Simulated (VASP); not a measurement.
# Ba2H3I (P-3m1) in VASP: further runs

Ba2H3I is run at these levels: LDA; tasks: single point, relaxation of cell and atoms.

Everything below comes from runs of VASP 6.6.1. Logs are shortened: lines on timing, memory, paths and dates and some standing lists are left out, and cuts for length are marked.

### 1 The cell of the first run

It takes space group P-3m1 (No. 164, trigonal). The conventional cell has a = 4.267 Å, b = 4.267 Å, c = 7.485 Å, α = 90.00°, β = 90.00°, γ = 120.00°. Within 3.4 Å of Ba (site symmetry 3m) lie 7 H at 2.48 to 2.83 Å and 3 I at 3.40 Å. H (site symmetry 3m) has 4 Ba at 2.48 to 2.55 Å and 6 H at 2.72 to 3.37 Å within 3.4 Å. Within 3.8 Å of H (site symmetry -3m) lie 6 H at 2.72 Å and 6 Ba at 2.83 Å and 2 I at 3.74 Å. I (site symmetry -3m) has 6 Ba at 3.40 Å and 8 H at 3.58 to 3.74 Å and 6 I at 4.27 Å within 4.5 Å.

### 2 Single point, LDA

Contents of INCAR:

```
SYSTEM = Ba2H3I
  PREC = Accurate
  ENCUT = 520
  EDIFF = 1E-6
  ISMEAR = 0
  SIGMA = 0.01
  LREAL = .FALSE.
  LASPH = .TRUE.
  NELM = 60
  ALGO = Normal
  ISIF = 2
  LWAVE = .FALSE.
  LCHARG = .TRUE.
  GGA = CA
  LELF = .TRUE.
  LVHAR = .TRUE.
  NBANDS = 24
```

Contents of KPOINTS:

```
regular mesh
0
G
  5 5 3
  0 0 0
```

Contents of POSCAR:

```
Ba2H3I
1.0
    4.2672311395      0.0000002715      0.0000000000
   -2.1336158049      3.6955304348      0.0000000000
    0.0000000000      0.0000000000      7.4854834905
Ba H I
2 3 1
Direct
    0.6666666667      0.3333333333      0.6872134587
    0.3333333333      0.6666666667      0.3127865413
    0.6666666667      0.3333333333      0.3466728307
    0.3333333333      0.6666666667      0.6533271693
    0.0000000000      0.0000000000      0.5000000000
    0.0000000000      0.0000000000      0.0000000000
```

Potentials or basis: VASP PAW LDA potentials, release 64 (Ba_sv, H, I).

On the command line:

```bash
> cat potpaw_LDA.64/Ba_sv/POTCAR potpaw_LDA.64/H/POTCAR potpaw_LDA.64/I/POTCAR > POTCAR
> mpirun -np 1 vasp_std > vasp.out
```

OUTCAR:

```text
SYSTEM = Ba2H3I
   PREC = Accurate
   ENCUT = 520
   EDIFF = 1E-6
   ISMEAR = 0
   LREAL = .FALSE.
   LASPH = .TRUE.
   NELM = 60
   ISIF = 2
   GGA = CA

 ion  position               nearest neighbor table
   1  0.667  0.333  0.687-   4 2.48   4 2.48   4 2.48   3 2.55   6 3.40   6 3.40   6 3.40   2 3.73
                             2 3.73   2 3.73
   2  0.333  0.667  0.313-   3 2.48   3 2.48   3 2.48   4 2.55   6 3.40   6 3.40   6 3.40   1 3.73
                             1 3.73   1 3.73
   3  0.667  0.333  0.347-   2 2.48   2 2.48   2 2.48   1 2.55
   4  0.333  0.667  0.653-   1 2.48   1 2.48   1 2.48   2 2.55
   5  0.000  0.000  0.500-
   6  0.000  0.000  0.000-   1 3.40   2 3.40   2 3.40   1 3.40   1 3.40   2 3.40

  LATTYP: Found a hexagonal cell.
 ALAT       =     4.2672311395
 C/A-ratio  =     1.7541781183

  Lattice vectors:

 A1 = (   4.2672311395,   0.0000002715,   0.0000000000)
 A2 = (  -2.1336158049,   3.6955304348,   0.0000000000)
 A3 = (   0.0000000000,   0.0000000000,   7.4854834905)

Analysis of symmetry for initial positions (statically):
=====================================================================
 Subroutine PRICEL returns:
 Original cell was already a primitive cell.

 Routine SETGRP: Setting up the symmetry group for a
 hexagonal supercell.

 Subroutine GETGRP returns: Found 12 space group operations
 (whereof 12 operations were pure point group operations)
 out of a pool of 24 trial point group operations.

The static configuration has the point symmetry D_3d.

Analysis of symmetry for dynamics (positions and initial velocities):
=====================================================================
 Subroutine PRICEL returns:
 Original cell was already a primitive cell.

 Routine SETGRP: Setting up the symmetry group for a
 hexagonal supercell.

 Subroutine GETGRP returns: Found 12 space group operations
 (whereof 12 operations were pure point group operations)
 out of a pool of 24 trial point group operations.

The dynamic configuration has the point symmetry D_3d.

 Subroutine INISYM returns: Found 12 space group operations
 (whereof 12 operations are pure point group operations),
 and found     1 'primitive' translations

----------------------------------------------------------------------------------------

                                     Primitive cell

  volume of cell :     118.0437

  direct lattice vectors                    reciprocal lattice vectors
     4.267231139  0.000000272  0.000000000     0.234343988  0.135298584  0.000000000
    -2.133615805  3.695530435  0.000000000    -0.000000017  0.270597139  0.000000000
     0.000000000  0.000000000  7.485483491     0.000000000  0.000000000  0.133591905

  length of vectors
     4.267231140  4.267231139  7.485483491     0.270597139  0.270597139  0.133591905

  position of ions in fractional coordinates (direct lattice)
     0.666666667  0.333333333  0.687213459
     0.333333333  0.666666667  0.312786541
     0.666666667  0.333333333  0.346672831
     0.333333333  0.666666667  0.653327169
     0.000000000  0.000000000  0.500000000
     0.000000000  0.000000000  0.000000000

  ion indices of the primitive-cell ions
   primitive index   ion index
                 1           1
                 2           2
                 3           3
                 4           4
                 5           5
                 6           6

----------------------------------------------------------------------------------------

 KPOINTS: regular mesh

Automatic generation of k-mesh.
 Grid dimensions read from file:
 generate k-points for:    5    5    3

 Generating k-lattice:

  Cartesian coordinates                     Fractional coordinates (reciprocal lattice)
     0.046868798  0.027059717  0.000000000     0.200000000  0.000000000  0.000000000
    -0.000000003  0.054119428  0.000000000     0.000000000  0.200000000  0.000000000
     0.000000000  0.000000000  0.044530635     0.000000000  0.000000000  0.333333333

  Length of vectors
     0.054119428  0.054119428  0.044530635

  Shift w.r.t. Gamma in fractional coordinates (k-lattice)
     0.000000000  0.000000000  0.000000000

 Subroutine IBZKPT returns following result:
 ===========================================

 Found     12 irreducible k-points:

 Following reciprocal coordinates:
            Coordinates               Weight
  0.000000  0.000000  0.000000      1.000000
  0.200000 -0.000000  0.000000      6.000000
  0.400000 -0.000000  0.000000      6.000000
  0.200000  0.200000  0.000000      6.000000
  0.400000  0.200000  0.000000      6.000000
  0.000000  0.000000  0.333333      2.000000
  0.200000 -0.000000  0.333333      6.000000
  0.000000  0.200000  0.333333      6.000000
  0.400000 -0.000000  0.333333      6.000000
 -0.000000  0.400000  0.333333      6.000000
  0.200000  0.200000  0.333333     12.000000
  0.400000  0.200000  0.333333     12.000000
   k-points           NKPTS =     12   k-points in BZ     NKDIM =     12   number of bands    NBANDS=     24
   number of dos      NEDOS =    301   number of ions     NIONS =      6
   total plane-waves  NPLWV =  57344
   dimension x,y,z NGX =    32 NGY =   32 NGZ =   56
   dimension x,y,z NGXF=    64 NGYF=   64 NGZF=  112
   ions per type =               2   3   1
   NGX,Y,Z   is equivalent  to a cutoff of  12.47, 12.47, 12.44 a.u.
   NGXF,Y,Z  is equivalent  to a cutoff of  24.93, 24.93, 24.87 a.u.
 SYSTEM =  Ba2H3I
   PREC   = accura    normal or accurate (medium, high low for compatibility)
   ISTART =      0    job   : 0-new  1-cont  2-samecut
   ICHARG =      2    charge: 1-file 2-atom 10-const
   ISPIN  =      1    spin polarized calculation?
   LNONCOLLINEAR =      F non collinear calculations
   LSORBIT =      F    spin-orbit coupling
   LASPH  =      T    aspherical Exc in radial PAW
   ENCUT  =  520.0 eV  38.22 Ry    6.18 a.u.   7.93  7.93 13.92*2*pi/ulx,y,z
   NELM   =     60;   NELMIN=  2; NELMDL= -5     # of ELM steps
   EDIFF  = 0.1E-05   stopping-criterion for ELM
   LREAL  =      F    real-space projection
   EDIFFG = 0.1E-04   stopping-criterion for IOM
   NSW    =      0    number of steps for IOM
   IBRION =     -1    ionic relax: 0-MD 1-quasi-New 2-CG
   NFREE  =      0    steps in history (QN), initial steepest desc. (CG)
   ISIF   =      2    stress and relaxation
   ISYM   =      2    0-nonsym 1-usesym 2-fastsym
   POTIM  = 0.5000    time-step for ionic-motion
   TEBEG  =    0.0;   TEEND  =   0.0 temperature during run
   PSTRESS=    0.0 pullay stress
   NELECT =      30.0000    total number of electrons
   NUPDOWN=      -1.0000    fix difference up-down
   EMIN   =  10.00;   EMAX   =-10.00  energy-range for DOS
   EFERMI =   0.00;   METHOD = LEGACY
   ISMEAR =     0;   SIGMA  =   0.01  broadening in eV -4-tet -1-fermi 0-gaus
   EFERMI_NEDOS =   21; number of points for ismear=-14 and -15
   IALGO  =     38    algorithm
   IMIX   =      4    mixing-type and parameters
     AMIX     =   0.40;   BMIX     =  1.00
     AMIX_MAG =   1.60;   BMIX_MAG =  1.00
  volume/ion in A,a.u.               =      19.67       132.77
  Fermi-wavevector in a.u.,A,eV,Ry     =   1.036973  1.959596 14.630535  1.075314
  Thomas-Fermi vector in A             =   2.171389
   LORBIT       =      0    0 simple, 1 ext, 2 COOP (PROOUT), +10 PAW based schemes
   GGA     = CA    functional components
   LHFCALC =     F    Hartree Fock is set to
   AEXX    =    0.0000 exact exchange contribution
   IVDW    =     0    specifies the selected vdW correction
   LEPSILON=     F    determine dielectric tensor
   LRPA    =     F    only Hartree local field effects (RPA)
 non-spin polarized calculation
 Gauss-broadening in eV      SIGMA  =   0.01
  energy-cutoff  :      520.00
  volume of cell :      118.04
 maximum number of plane-waves:      3196
 NGX is ok and might be reduce to    32

 number of electron      29.9999999 magnetization

 Free energy of the ion-electron system (eV)
  ---------------------------------------------------
  ext. energy  EPLUGINS =         0.00000000
  ---------------------------------------------------
  free energy    TOTEN  =       -22.31038587 eV

  energy without entropy =      -22.31038587  energy(sigma->0) =      -22.31038587

 E-fermi :   3.3758     XC(G=0):  -9.5293

 val. band max:        3.2761595443   @ k =   0.0000   0.0000   0.3333
 cond. band min:       5.2338875963   @ k =  -0.0000   0.4000   0.3333
 fundamental gap:      1.9577280519
 Fermi energy:         3.3758158345

 k-point     1 :       0.0000    0.0000    0.0000
  band No.  band energies     occupation
      1     -23.7093      2.00000
      2     -23.5173      2.00000
      3     -10.9440      2.00000
      4      -8.8706      2.00000
      5      -8.7329      2.00000
      6      -8.7329      2.00000
[... 16 lines left out ...]
     23       8.6568      0.00000
     24       9.3405      0.00000

 k-point     2 :       0.2000   -0.0000    0.0000
  band No.  band energies     occupation
      1     -23.6712      2.00000
      2     -23.5111      2.00000
      3     -10.7664      2.00000
      4      -9.3649      2.00000
      5      -9.1270      2.00000
      6      -8.8251      2.00000
[... 16 lines left out ...]
     23       8.1522      0.00000
     24       9.0207      0.00000

 k-point     3 :       0.4000   -0.0000    0.0000
  band No.  band energies     occupation
      1     -23.5970      2.00000
      2     -23.5127      2.00000
      3     -10.5263      2.00000
      4      -9.6419      2.00000
      5      -9.4652      2.00000
      6      -8.9537      2.00000
[... 16 lines left out ...]
     23       9.2159      0.00000
     24       9.6136      0.00000
[... 190 lines left out ...]
 k-point    11 :       0.2000    0.2000    0.3333
  band No.  band energies     occupation
      1     -23.6115      2.00000
      2     -23.5122      2.00000
      3     -10.5780      2.00000
      4      -9.6091      2.00000
      5      -9.2598      2.00000
      6      -8.9675      2.00000
[... 16 lines left out ...]
     23       9.3851      0.00000
     24       9.7047      0.00000

 k-point    12 :       0.4000    0.2000    0.3333
  band No.  band energies     occupation
      1     -23.5622      2.00000
      2     -23.5248      2.00000
      3     -10.4675      2.00000
      4      -9.6364      2.00000
      5      -9.4566      2.00000
      6      -9.1531      2.00000
[... 16 lines left out ...]
     23       9.5486      0.00000
     24      10.0077      0.00000

------------------------ aborting loop because EDIFF is reached ----------------------------------------

  FORCE on cell =-STRESS in cart. coord.  units (eV):
  Direction    XX          YY          ZZ          XY          YZ          ZX
  --------------------------------------------------------------------------------------
  -------------------------------------------------------------------------------------
  Total        3.5840988      3.5840988      3.6264016     -0.0000000      0.0000000     -0.0000000
  in kB       48.6460667     48.6460667     49.2202324     -0.0000000      0.0000000     -0.0000000
  external PRESSURE =      48.8374552 kB  Pullay stress =       0.0000000 kB

 VOLUME and BASIS-vectors are now :
 -----------------------------------------------------------------------------
  energy-cutoff  :      520.00
  volume of cell :      118.04
      direct lattice vectors                 reciprocal lattice vectors
     4.267231139  0.000000272  0.000000000     0.234343988  0.135298584  0.000000000
    -2.133615805  3.695530435  0.000000000    -0.000000017  0.270597139  0.000000000
     0.000000000  0.000000000  7.485483491     0.000000000  0.000000000  0.133591905

 POSITION                                       TOTAL-FORCE (eV/Angst)
 -----------------------------------------------------------------------------------
      2.13362      1.23184      5.14412         0.000000      0.000000      0.073749
     -0.00000      2.46369      2.34136        -0.000000     -0.000000     -0.073749
      2.13362      1.23184      2.59501        -0.000000      0.000000     -0.016269
     -0.00000      2.46369      4.89047        -0.000000     -0.000000      0.016269
      0.00000      0.00000      3.74274        -0.000000     -0.000000      0.000000
      0.00000      0.00000      0.00000        -0.000000     -0.000000      0.000000
 -----------------------------------------------------------------------------------
    total drift:                                0.000000     -0.000000     -0.000000

  FREE ENERGIE OF THE ION-ELECTRON SYSTEM (eV)
  ---------------------------------------------------
  free  energy   TOTEN  =       -22.3103858724 eV

  energy  without entropy=      -22.3103858724  energy(sigma->0) =      -22.31038587
```

Run time: 29 s. Hardware: 1 thread of Intel Xeon 8481C, shared host; peak memory 0.21 GiB.

Results:

```
Free energy            : -22.3104 eV
Pressure               : 4.9 GPa
Largest force          : 0.074 eV/Å
Band gap on the k mesh : 1.96 eV (least direct gap 2.31 eV)
```

Forces in eV/Å, atoms in the order of the input:
```
Ba   0.000  0.000  0.074
Ba   0.000  0.000 -0.074
H    0.000  0.000 -0.016
H    0.000  0.000  0.016
H    0.000  0.000  0.000
I    0.000  0.000  0.000
```

Levels at points of the mesh, in eV from the valence-band top:
| k point | band 12 | band 13 | band 14 | band 15 | band 16 | band 17 | band 18 | band 19 |
| --- | --- | --- | --- | --- | --- | --- | --- | --- |
| (0.00, 0.00, 0.00) | -2.50 | -2.50 | -2.31 | -0.04 | 2.41 | 2.52 | 2.52 | 2.68 |

Caveat: the cell stands under pressure; spin-orbit coupling is left out, which moves the levels of the heavy elements.

### 3 Single point, LDA

This run uses another cell than the first one, of 20.54 Å³/atom.

Contents of INCAR:

```
PREC = Accurate
ENCUT = 520
EDIFF = 1E-7
ISMEAR = 0
SIGMA = 0.01
LREAL = F
LASPH = T
NELM = 80
ALGO = Normal
ISIF = 2
LWAVE = F
LCHARG = T
GGA = CA
LELF = T
LVHAR = T
NBANDS = 24
```

Contents of KPOINTS:

```
Automatic mesh
0
Gamma
  5 5 3
```

Contents of POSCAR:

```
Ba2H3I
1.0
    4.3194888683      0.0000002749      0.0000000000
   -2.1597446722      3.7407869539      0.0000000000
    0.0000000000      0.0000000000      7.6253009024
Ba H I
2 3 1
Direct
    0.6666666667      0.3333333333      0.6870928376
    0.3333333333      0.6666666667      0.3129071624
    0.6666666667      0.3333333333      0.3505938833
    0.3333333333      0.6666666667      0.6494061167
    0.0000000000      0.0000000000      0.5000000000
    0.0000000000      0.0000000000      0.0000000000
```

Potentials or basis: VASP PAW LDA potentials, release 64 (Ba_sv, H, I).

On the command line:

```bash
> cat potpaw_LDA.64/Ba_sv/POTCAR potpaw_LDA.64/H/POTCAR potpaw_LDA.64/I/POTCAR > POTCAR
> mpirun -np 1 vasp_std > vasp.out
```

It took 35 s on 1 thread of Intel Xeon 8481C, shared host; peak memory 0.21 GiB.

Results (log left out):

- Free energy: -22.4332 eV
- Pressure: 2.8 GPa
- Largest force: 0.068 eV/Å
- Band gap on the k mesh: 1.94 eV (least direct gap 2.30 eV)

Forces on the atoms (eV/Å):
```
Ba   0.000  0.000  0.068
Ba   0.000  0.000 -0.068
H    0.000  0.000 -0.015
H    0.000  0.000  0.015
H    0.000  0.000  0.000
I    0.000  0.000  0.000
```

Levels at points of the mesh, in eV from the valence-band top:
```
           k point  band 11  band 12  band 13  band 14  band 15  band 16  band 17  band 18  band 19  band 20
(0.00, 0.00, 0.00)    -3.72    -2.53    -2.53    -2.34    -0.04     2.37     2.49     2.49     2.64     2.64
```

Caveat: spin-orbit coupling is left out, which moves the levels of the heavy elements. A k mesh can miss the band edges.

### 4 Single point, LDA

This run uses another cell than the first one, of 18.95 Å³/atom.

Contents of INCAR:

```
PREC = Accurate
ENCUT = 520
EDIFF = 1E-6
ISMEAR = 0
SIGMA = 0.01
LREAL = False
LASPH = True
NELM = 60
ALGO = Normal
ISIF = 2
LWAVE = False
LCHARG = False
NBANDS = 24
```

Contents of KPOINTS:

```
regular mesh
0
Gamma
  5 5 3
```

Contents of POSCAR:

```
Ba2H3I
1.0
    4.2240917275      0.0000002688      0.0000000000
   -2.1120460966      3.6581706096      0.0000000000
    0.0000000000      0.0000000000      7.3582372905
Ba H I
2 3 1
Direct
    0.6666666667      0.3333333333      0.6870067632
    0.3333333333      0.6666666667      0.3129932368
    0.6666666667      0.3333333333      0.3424638760
    0.3333333333      0.6666666667      0.6575361240
    0.0000000000      0.0000000000      0.5000000000
    0.0000000000      0.0000000000      0.0000000000
```

On the command line:

```bash
> cat potpaw_LDA.64/Ba_sv/POTCAR potpaw_LDA.64/H/POTCAR potpaw_LDA.64/I/POTCAR > POTCAR
> mpirun -np 1 vasp_std > vasp.out
```

Wall time 27 s (1 thread of Intel Xeon 8481C, shared host); peak memory 0.21 GiB.

The run converged. Its results:

```yaml
Free_energy: -22.1488 eV
Pressure: 7.0 GPa
Largest_force: 0.081 eV/Å
Band_gap_on_the_k_mesh: 2.00 eV (least direct gap 2.32 eV)
```

Forces in eV/Å, atoms in the order of the input:
```
Ba   0.000  0.000  0.081
Ba   0.000  0.000 -0.081
H    0.000  0.000 -0.018
H    0.000  0.000  0.018
H    0.000  0.000  0.000
I    0.000  0.000  0.000
```

Stress tensor (GPa, compression positive):
```
7.01 0.00 0.00
0.00 7.01 0.00
0.00 0.00 7.08
```

Levels at points of the mesh, in eV from the valence-band top:
| k point | band 13 | band 14 | band 15 | band 16 | band 17 | band 18 |
| --- | --- | --- | --- | --- | --- | --- |
| (0.00, 0.00, 0.00) | -2.46 | -2.26 | -0.04 | 2.48 | 2.55 | 2.55 |

Caveat: the cell stands under pressure; spin-orbit coupling is left out, which moves the levels of the heavy elements.

(Part 1 of 2 ends here.)
